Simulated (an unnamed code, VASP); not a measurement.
LuTi3F in VASP and in the unnamed code

```
Lu Ti F
1.0
     4.15864    0.00000    0.00000
    -2.07932    3.60148    0.00000
     0.00000    0.00000    5.52374
Lu Ti F
1 3 1
Direct
  0.00000 0.00000 0.00000
  0.50000 0.00000 0.50000
  0.00000 0.50000 0.50000
  0.50000 0.50000 0.50000
  0.00000 0.00000 0.50000
```

Alike in both runs: task single point; functional PBE; k mesh 6 × 6 × 4; occupations gaussian, width 0.1 eV; collinear spin.

|  | VASP | unnamed code |
| --- | --- | --- |
| version | VASP 6.6.1 | unnamed code |
| potentials or method | VASP PAW PBE potentials, release 64 (Lu, Ti_sv, F) | scalar-relativistic, plane waves, PAW |
| plane-wave cutoff (eV) | 600 | 420 |
| valence electrons in the cell | 68 | 68 |

|  | VASP | unnamed code | unnamed code less VASP |
| --- | --- | --- | --- |
| gap on the k mesh at the Fermi level (eV) | none | none | - |
| net moment per atom (μB) | 0.00 | 0.00 | 0.000 |

A gap of «none» marks a metal or a gap that the smearing closes. The unnamed code's warnings: seeded moment not kept.

Neither program's run includes spin-orbit coupling.

Time and hardware:

- unnamed code: 36 s of wall time on 1 thread of an Intel Xeon Platinum 8375C (Ice Lake), started by `dft run input.yaml --threads 1 --pin off --max-ram 2560MiB --backend cpu --events-out ev --progress --plain --runs-dir out`.

Each run was timed once on a host shared with other jobs, which can slow it. A time includes anything else that the run computed. The unnamed code was a development build. These times show the scale of the cost.
